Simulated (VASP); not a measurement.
# B2P (P1) in VASP: notebook

Runs on B2P. Level: PBE. Tasks: single point.

All numbers are computed with VASP 6.6.1; they aren't measurements. Logs are shortened: lines on timing, memory, paths and dates and some standing lists are left out, and cuts for length are marked.

## 1. The cell of the first run

The typed cell holds 6 atoms: a = 3.167 Å, b = 4.086 Å, c = 4.829 Å, α = 104.91°, β = 96.16°, γ = 97.45°.

## 2. Single point, PBE

INCAR reads:

```
  ALGO = Normal
  EDIFF = 1E-6
  ENCUT = 520
  GGA = PE
  ISIF = 2
  ISMEAR = 0
  LASPH = T
  LCHARG = F
  LREAL = F
  LWAVE = F
  NBANDS = 20
  NELM = 80
  PREC = Accurate
  SIGMA = 0.1
```

KPOINTS reads:

```
k-points
0
Gamma
  12 10 8
```

POSCAR reads:

```
B2P
1.0
    3.1665126785      0.0005141682     -0.0001886593
   -0.5301996163      4.0513237860      0.0011524322
   -0.5173467753     -1.3224205541      4.6157768039
B P
4 2
Direct
    0.3310936209      0.5064383287      0.2033013632
    0.9011442764      0.7233824103      0.2815029159
    0.5845882863      0.7445535080      0.9481147431
    0.9976242920      0.0999024258      0.5557308413
    0.5445158686      0.3896126854      0.5717685784
    0.1410336558      0.0361106417      0.9395815581
```

Potentials or basis: VASP PAW PBE potentials, release 64 (B, P).

Command:

```
cat potpaw_PBE.64/B/POTCAR potpaw_PBE.64/P/POTCAR > POTCAR
mpirun -np 1 vasp_std > vasp.out
```

OUTCAR:

```text
EDIFF = 1E-6
   ENCUT = 520
   GGA = PE
   ISIF = 2
   ISMEAR = 0
   LASPH = T
   LREAL = F
   NELM = 80
   PREC = Accurate

 ion  position               nearest neighbor table
   1  0.331  0.506  0.203-   2 1.74   2 1.86   3 1.93   6 1.99   5 2.03
   2  0.901  0.723  0.282-   4 1.72   1 1.74   3 1.83   1 1.86   5 2.45   6 2.46
   3  0.585  0.745  0.948-   2 1.83   1 1.93   6 1.96   5 1.99   6 2.01
   4  0.998  0.100  0.556-   2 1.72   5 1.95   6 1.95   5 1.97
   5  0.545  0.390  0.572-   4 1.95   4 1.97   3 1.99   1 2.03   2 2.45   6 2.86
   6  0.141  0.036  0.940-   4 1.95   3 1.96   1 1.99   3 2.01   2 2.46   5 2.86

  LATTYP: Found a triclinic cell.
 ALAT       =     4.0858704556
 B/A-ratio  =     1.7335897750
 C/A-ratio  =     0.7749909744
 COS(alpha) =     0.0016525432
 COS(beta)  =     0.1296031878
 COS(gamma) =     0.7522951886

  Lattice vectors:

 A1 = (  -0.5301996163,   4.0513237860,   0.0011524322)
 A2 = (  -0.0128528410,   5.3737443401,  -4.6146243717)
 A3 = (  -3.1665126785,  -0.0005141682,   0.0001886593)

Analysis of symmetry for initial positions (statically):
=====================================================================
 Subroutine PRICEL returns:
 Original cell was already a primitive cell.

 Routine SETGRP: Setting up the symmetry group for a
 triclinic supercell.

 Subroutine GETGRP returns: Found  1 space group operations
 (whereof  1 operations were pure point group operations)
 out of a pool of  2 trial point group operations.

The static configuration has the point symmetry C_1 .

Analysis of symmetry for dynamics (positions and initial velocities):
=====================================================================
 Subroutine PRICEL returns:
 Original cell was already a primitive cell.

 Routine SETGRP: Setting up the symmetry group for a
 triclinic supercell.

 Subroutine GETGRP returns: Found  1 space group operations
 (whereof  1 operations were pure point group operations)
 out of a pool of  2 trial point group operations.

The dynamic configuration has the point symmetry C_1 .

 Subroutine INISYM returns: Found  1 space group operations
 (whereof  1 operations are pure point group operations),
 and found     1 'primitive' translations

----------------------------------------------------------------------------------------

                                     Primitive cell

  volume of cell :      59.2194

  direct lattice vectors                    reciprocal lattice vectors
     3.166512679  0.000514168 -0.000188659     0.315800936  0.041315657  0.047232628
    -0.530199616  4.051323786  0.001152432    -0.000035863  0.246808094  0.070706526
    -0.517346775 -1.322420554  4.615776804     0.000012917 -0.000059932  0.216632534

  length of vectors
     3.166512726  4.085870456  4.829269025     0.321975365  0.256736537  0.216632543

  position of ions in fractional coordinates (direct lattice)
     0.331093621  0.506438329  0.203301363
     0.901144276  0.723382410  0.281502916
     0.584588286  0.744553508  0.948114743
     0.997624292  0.099902426  0.555730841
     0.544515869  0.389612685  0.571768578
     0.141033656  0.036110642  0.939581558

  ion indices of the primitive-cell ions
   primitive index   ion index
                 1           1
                 2           2
                 3           3
                 4           4
                 5           5
                 6           6

----------------------------------------------------------------------------------------

 KPOINTS: k-points

Automatic generation of k-mesh.
 Grid dimensions read from file:
 generate k-points for:   12   10    8

 Generating k-lattice:

  Cartesian coordinates                     Fractional coordinates (reciprocal lattice)
     0.026316745  0.003442971  0.003936052     0.083333333  0.000000000  0.000000000
    -0.000003586  0.024680809  0.007070653     0.000000000  0.100000000  0.000000000
     0.000001615 -0.000007492  0.027079067     0.000000000  0.000000000  0.125000000

  Length of vectors
     0.026831280  0.025673654  0.027079068

  Shift w.r.t. Gamma in fractional coordinates (k-lattice)
     0.000000000  0.000000000  0.000000000

 Subroutine IBZKPT returns following result:
 ===========================================

 Found    484 irreducible k-points:

 Following reciprocal coordinates:
            Coordinates               Weight
  0.000000  0.000000  0.000000      1.000000
  0.083333 -0.000000  0.000000      2.000000
  0.166667 -0.000000  0.000000      2.000000
  0.250000 -0.000000  0.000000      2.000000
  0.333333 -0.000000  0.000000      2.000000
  0.416667  0.000000  0.000000      2.000000
[... 16 lines left out ...]
  0.250000  0.200000  0.000000      2.000000
  0.333333  0.200000  0.000000      2.000000
 [... further k-points ...]
   k-points           NKPTS =    484   k-points in BZ     NKDIM =    484   number of bands    NBANDS=     20
   number of dos      NEDOS =    301   number of ions     NIONS =      6
   total plane-waves  NPLWV =  25920
   dimension x,y,z NGX =    24 NGY =   30 NGZ =   36
   dimension x,y,z NGXF=    48 NGYF=   60 NGZF=   72
   ions per type =               4   2
   NGX,Y,Z   is equivalent  to a cutoff of  12.60, 12.21, 12.39 a.u.
   NGXF,Y,Z  is equivalent  to a cutoff of  25.20, 24.41, 24.79 a.u.
 SYSTEM =  unknown system
   PREC   = accura    normal or accurate (medium, high low for compatibility)
   ISTART =      0    job   : 0-new  1-cont  2-samecut
   ICHARG =      2    charge: 1-file 2-atom 10-const
   ISPIN  =      1    spin polarized calculation?
   LNONCOLLINEAR =      F non collinear calculations
   LSORBIT =      F    spin-orbit coupling
   LASPH  =      T    aspherical Exc in radial PAW
   ENCUT  =  520.0 eV  38.22 Ry    6.18 a.u.   5.89  7.60  8.98*2*pi/ulx,y,z
   NELM   =     80;   NELMIN=  2; NELMDL= -5     # of ELM steps
   EDIFF  = 0.1E-05   stopping-criterion for ELM
   LREAL  =      F    real-space projection
   EDIFFG = 0.1E-04   stopping-criterion for IOM
   NSW    =      0    number of steps for IOM
   IBRION =     -1    ionic relax: 0-MD 1-quasi-New 2-CG
   NFREE  =      0    steps in history (QN), initial steepest desc. (CG)
   ISIF   =      2    stress and relaxation
   ISYM   =      2    0-nonsym 1-usesym 2-fastsym
   POTIM  = 0.5000    time-step for ionic-motion
   TEBEG  =    0.0;   TEEND  =   0.0 temperature during run
   PSTRESS=    0.0 pullay stress
   NELECT =      22.0000    total number of electrons
   NUPDOWN=      -1.0000    fix difference up-down
   EMIN   =  10.00;   EMAX   =-10.00  energy-range for DOS
   EFERMI =   0.00;   METHOD = LEGACY
   ISMEAR =     0;   SIGMA  =   0.10  broadening in eV -4-tet -1-fermi 0-gaus
   EFERMI_NEDOS =   21; number of points for ismear=-14 and -15
   IALGO  =     38    algorithm
   IMIX   =      4    mixing-type and parameters
     AMIX     =   0.40;   BMIX     =  1.00
     AMIX_MAG =   1.60;   BMIX_MAG =  1.00
  volume/ion in A,a.u.               =       9.87        66.61
  Fermi-wavevector in a.u.,A,eV,Ry     =   1.176868  2.223958 18.844323  1.385019
  Thomas-Fermi vector in A             =   2.313225
   LORBIT       =      0    0 simple, 1 ext, 2 COOP (PROOUT), +10 PAW based schemes
   GGA     = PE    functional components
   LHFCALC =     F    Hartree Fock is set to
   AEXX    =    0.0000 exact exchange contribution
   IVDW    =     0    specifies the selected vdW correction
   LEPSILON=     F    determine dielectric tensor
   LRPA    =     F    only Hartree local field effects (RPA)
 non-spin polarized calculation
 Gauss-broadening in eV      SIGMA  =   0.10
  energy-cutoff  :      520.00
  volume of cell :       59.22
 maximum number of plane-waves:      1616
   NGX = 11   NGY = 15   NGZ = 17

 number of electron      22.0000000 magnetization

 Free energy of the ion-electron system (eV)
  ---------------------------------------------------
  ext. energy  EPLUGINS =         0.00000000
  ---------------------------------------------------
  free energy    TOTEN  =       -37.54228070 eV

  energy without entropy =      -37.54183176  energy(sigma->0) =      -37.54205623

 E-fermi :   7.6470     XC(G=0): -11.3464

 val. band max:        7.5625370594   @ k =  -0.1667  -0.3000   0.3750
 cond. band min:       7.6654597035   @ k =   0.1667   0.3000   0.5000
 fundamental gap:      0.1029226442
 Fermi energy:         7.6470435593

 k-point     1 :       0.0000    0.0000    0.0000
  band No.  band energies     occupation
      1      -8.2358      2.00000
      2      -3.4775      2.00000
      3      -1.9649      2.00000
      4       0.3531      2.00000
      5       0.9519      2.00000
      6       2.0139      2.00000
[... 12 lines left out ...]
     19      15.7780      0.00000
     20      16.1220      0.00000

 k-point     2 :       0.0833   -0.0000    0.0000
  band No.  band energies     occupation
      1      -8.1467      2.00000
      2      -3.4256      2.00000
      3      -1.8944      2.00000
      4       0.2490      2.00000
      5       1.1120      2.00000
      6       2.0470      2.00000
[... 12 lines left out ...]
     19      15.5611      0.00000
     20      16.0706      0.00000

 k-point     3 :       0.1667   -0.0000    0.0000
  band No.  band energies     occupation
      1      -7.8803      2.00000
      2      -3.2848      2.00000
      3      -1.7102      2.00000
      4      -0.0349      2.00000
      5       1.4373      2.00000
      6       2.0902      2.00000
[... 12 lines left out ...]
     19      15.8089      0.00000
     20      15.9205      0.00000

 k-point     4 :       0.2500   -0.0000    0.0000
  band No.  band energies     occupation
      1      -7.4407      2.00000
      2      -3.1423      2.00000
      3      -1.5737      2.00000
      4      -0.4164      2.00000
      5       1.5414      2.00000
      6       1.9302      2.00000
[... 12 lines left out ...]
     19      15.8506      0.00000
     20      16.6257      0.00000

 k-point     5 :       0.3333   -0.0000    0.0000
  band No.  band energies     occupation
      1      -6.8373      2.00000
      2      -3.3484      2.00000
      3      -1.6309      2.00000
      4      -0.2762      2.00000
      5       1.1113      2.00000
      6       2.0323      2.00000
[... 12 lines left out ...]
     19      16.8303      0.00000
     20      17.2530      0.00000

 k-point     6 :       0.4167    0.0000    0.0000
  band No.  band energies     occupation
      1      -6.0965      2.00000
      2      -4.1170      2.00000
      3      -1.3357      2.00000
      4       0.2096      2.00000
      5       0.4540      2.00000
      6       1.9079      2.00000
[... 12 lines left out ...]
     19      17.3711      0.00000
     20      17.9525      0.00000

 k-point     7 :       0.5000   -0.0000    0.0000
  band No.  band energies     occupation
      1      -5.4783      2.00000
      2      -4.7965      2.00000
      3      -0.9899      2.00000
      4      -0.1493      2.00000
      5       0.9348      2.00000
      6       1.2377      2.00000
[... 12 lines left out ...]
     19      17.1049      0.00000
     20      18.0701      0.00000
[... 277 lines left out ...]
 k-point    20 :       0.0000    0.2000    0.0000
  band No.  band energies     occupation
      1      -7.9192      2.00000
      2      -3.9643      2.00000
      3      -2.3403      2.00000
      4      -0.2922      2.00000
      5       0.3310      2.00000
      6       3.3051      2.00000
[... 12 lines left out ...]
     19      15.5899      0.00000
     20      16.1679      0.00000

 k-point    21 :       0.0833    0.2000    0.0000
  band No.  band energies     occupation
      1      -7.7711      2.00000
      2      -4.0321      2.00000
      3      -2.4069      2.00000
      4      -0.1375      2.00000
      5       0.3942      2.00000
      6       2.7549      2.00000
[... 12 lines left out ...]
     19      15.6027      0.00000
     20      16.1384      0.00000

 k-point    22 :       0.1667    0.2000    0.0000
  band No.  band energies     occupation
      1      -7.4467      2.00000
      2      -3.9914      2.00000
      3      -2.3368      2.00000
      4       0.0544      2.00000
      5       0.5706      2.00000
      6       1.5983      2.00000
[... 12 lines left out ...]
     19      15.4890      0.00000
     20      16.2561      0.00000

 k-point    23 :       0.2500    0.2000    0.0000
  band No.  band energies     occupation
      1      -6.9507      2.00000
      2      -3.9110      2.00000
      3      -2.1543      2.00000
      4      -0.2125      2.00000
      5       0.6208      2.00000
      6       1.4180      2.00000
[... 12 lines left out ...]
     19      16.0775      0.00000
     20      16.8216      0.00000

 k-point    24 :       0.3333    0.2000    0.0000
  band No.  band energies     occupation
      1      -6.2948      2.00000
      2      -3.9860      2.00000
      3      -1.9203      2.00000
      4      -0.7176      2.00000
      5       0.7034      2.00000
      6       1.9796      2.00000
[... 12 lines left out ...]
     19      16.6980      0.00000
     20      17.3764      0.00000

 [... further k-points ...]

------------------------ aborting loop because EDIFF is reached ----------------------------------------

  FORCE on cell =-STRESS in cart. coord.  units (eV):
  Direction    XX          YY          ZZ          XY          YZ          ZX
  --------------------------------------------------------------------------------------
  -------------------------------------------------------------------------------------
  Total       -0.0591637     -0.0657136     -0.0630416     -0.0065405      0.0098171     -0.0016971
  in kB       -1.6006700     -1.7778781     -1.7055882     -0.1769516      0.2656025     -0.0459152
  external PRESSURE =      -1.6947121 kB  Pullay stress =       0.0000000 kB

 VOLUME and BASIS-vectors are now :
 -----------------------------------------------------------------------------
  energy-cutoff  :      520.00
  volume of cell :       59.22
      direct lattice vectors                 reciprocal lattice vectors
     3.166512679  0.000514168 -0.000188659     0.315800936  0.041315657  0.047232628
    -0.530199616  4.051323786  0.001152432    -0.000035863  0.246808094  0.070706526
    -0.517346775 -1.322420554  4.615776804     0.000012917 -0.000059932  0.216632534

 POSITION                                       TOTAL-FORCE (eV/Angst)
 -----------------------------------------------------------------------------------
      0.67472      1.78307      0.93891         0.003782     -0.008952      0.006373
      2.32431      2.55885      1.30002         0.000175      0.000645      0.001214
      0.96584      1.76292      4.37703         0.001197      0.009824     -0.006306
      2.81852     -0.32966      2.56506         0.000040      0.006046      0.004464
      1.22184      0.82261      2.63950        -0.002630     -0.000028     -0.003106
     -0.05865     -1.09615      4.33691        -0.002564     -0.007534     -0.002639
 -----------------------------------------------------------------------------------
    total drift:                               -0.000035     -0.000071      0.000004

  FREE ENERGIE OF THE ION-ELECTRON SYSTEM (eV)
  ---------------------------------------------------
  free  energy   TOTEN  =       -37.5422806981 eV

  energy  without entropy=      -37.5418317588  energy(sigma->0) =      -37.54205623
```

Run time: 6 min. Hardware: 1 thread of Intel Xeon Platinum 8259CL at 2.50GHz (Skylake/Cascade Lake), shared host; peak memory 0.51 GiB.

What came out:

```
Free energy            : -37.5423 eV
Pressure               : -0.2 GPa
Largest force          : 0.012 eV/Å
Band gap on the k mesh : zero (bands 11 and 12 overlap by 0.17 eV)
```

Forces in eV/Å, atoms in the order of the input:
```
B    0.004 -0.009  0.006
B    0.000  0.001  0.001
B    0.001  0.010 -0.006
B    0.000  0.006  0.004
P   -0.003  0.000 -0.003
P   -0.003 -0.008 -0.003
```

Caveat: semilocal functionals underestimate gaps, and a narrow one can read as zero.

## 3. Single point, PBE

INCAR reads:

```
PREC = Accurate
ENCUT = 520
EDIFF = 1E-6
ISMEAR = 0
SIGMA = 0.1
LREAL = F
LASPH = T
NELM = 60
ALGO = Normal
ISIF = 2
LWAVE = F
LCHARG = F
GGA = PE
NBANDS = 20
```

KPOINTS reads:

```
regular mesh
0
Gamma
  12 10 8
```

POSCAR reads:

```
B2P
1.0
    3.1664087911     -0.0003939351     -0.0000194886
   -0.5296729803      4.0513058403      0.0000775830
   -0.5173716032     -1.3211168284      4.6163429175
B P
4 2
Direct
    0.8309559546      0.0064528787      0.7032280180
    0.0846607169      0.2446310421      0.4481368851
    0.4009256658      0.2232267269      0.7816736555
    0.4976954253      0.5998997651      0.0556871572
    0.0447131565      0.8896714511      0.0717361748
    0.6410490808      0.5361181362      0.4395381094
```

Potentials or basis: VASP PAW PBE potentials, release 64 (B, P).

Command:

```
cat potpaw_PBE.64/B/POTCAR potpaw_PBE.64/P/POTCAR > POTCAR
mpirun -np 1 vasp_std > vasp.out
```

Run time: 3.8 min. Hardware: 1 thread of Intel Xeon Platinum 8488C (Sapphire Rapids), shared host; peak memory 0.51 GiB.

Results (log left out):

* Free energy: -37.5423 eV
* Pressure: -0.2 GPa
* Largest force: 0.014 eV/Å
* Band gap on the k mesh: zero (bands 11 and 12 overlap by 0.17 eV)

Forces in eV/Å, atoms in the order of the input:
```
B    0.004 -0.011  0.007
B    0.002  0.008 -0.007
B    0.001  0.001 -0.003
B    0.003  0.008  0.007
P   -0.006  0.000 -0.002
P   -0.004 -0.006 -0.003
```

Levels at points of the mesh, in eV from the Fermi level:
| k point | band 8 | band 9 | band 10 | band 11 | band 12 | band 13 | band 14 | band 15 |
| --- | --- | --- | --- | --- | --- | --- | --- | --- |
| (0.00, 0.00, 0.00) | -3.45 | -2.74 | -0.91 | -0.46 | 2.54 | 3.24 | 3.74 | 3.97 |
| (0.50, 0.00, 0.00) | -4.26 | -3.92 | -3.53 | -2.53 | -0.16 | 1.11 | 1.34 | 4.09 |
| (0.00, 0.50, 0.00) | -2.58 | -1.96 | -0.69 | -0.45 | 2.27 | 2.82 | 4.12 | 4.29 |
| (0.50, 0.50, 0.00) | -5.62 | -4.16 | -3.29 | -2.46 | 3.14 | 3.90 | 4.16 | 5.01 |
| (0.00, 0.00, 0.50) | -3.67 | -2.32 | -1.70 | -0.85 | 0.81 | 1.73 | 2.28 | 4.15 |
| (0.50, 0.00, 0.50) | -3.98 | -3.59 | -2.39 | -1.90 | 0.71 | 1.88 | 2.52 | 4.34 |
| (0.00, 0.50, 0.50) | -2.42 | -2.26 | -1.26 | -0.92 | 2.23 | 2.97 | 3.11 | 4.51 |
| (0.50, 0.50, 0.50) | -5.41 | -2.57 | -1.64 | -0.66 | 0.39 | 2.55 | 5.12 | 5.47 |

Caveat: semilocal functionals underestimate gaps, and a narrow one can read as zero.

The gap in the log of VASP goes by the Fermi energy; the results here count the filled bands.